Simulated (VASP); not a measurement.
A run of VASP 6.6.1:

INCAR

```
PREC     = Accurate       # precision mode
ENCUT    = 520            # plane-wave cutoff, eV
EDIFF    = 1E-6           # SCF threshold, eV
ISMEAR   = 0              # smearing method
SIGMA    = 0.01           # smearing width, eV
LREAL    = F              # projectors in reciprocal space
LASPH    = T              # aspherical terms in the spheres
NELM     = 150            # most SCF steps
ALGO     = Normal         # electronic algorithm
ISIF     = 2              # what is computed and relaxed
LWAVE    = F              # write WAVECAR
LCHARG   = F              # write CHGCAR
ISPIN    = 2              # spin polarisation
MAGMOM   = 0 0 0 0 0 0 1 -1 0 0 # initial moments
LORBIT   = 11             # projections on sites
GGA      = PE             # functional
NBANDS   = 52             # bands
```

The input KPOINTS:

```
Automatic mesh
0
Gamma
  8 8 4
```

POSCAR

```
K3CO
1.0
    5.2310620000      0.0000000000      5.2310620000
    0.0000000000      5.2310620000      5.2310620000
    0.0000000000      0.0000000000     10.4621240000
K C O
6 2 2
Direct
    0.0000000000      0.0000000000      0.2500000000
    0.0000000000      0.5000000000      0.7500000000
    0.5000000000      0.0000000000      0.7500000000
    0.0000000000      0.0000000000      0.7500000000
    0.0000000000      0.5000000000      0.2500000000
    0.5000000000      0.0000000000      0.2500000000
    0.5000000000      0.5000000000      0.7500000000
    0.5000000000      0.5000000000      0.2500000000
    0.0000000000      0.0000000000      0.0000000000
    0.0000000000      0.0000000000      0.5000000000
```

Potentials or basis: VASP PAW PBE potentials, release 64 (K_sv, C, O).

Launch:

```bash
$ cat potpaw_PBE.64/K_sv/POTCAR potpaw_PBE.64/C/POTCAR potpaw_PBE.64/O/POTCAR > POTCAR
$ mpirun -np 1 vasp_std > vasp.out
```

Hardware: 1 thread of AMD EPYC (Zen 3) (shared host).

**Question.** Estimate the wall time of this run.

**Answer.** Wall time 31 min on 1 thread of AMD EPYC (Zen 3), on a shared host, peak memory 0.96 GiB. Counts: scf iterations 18, k points 19.
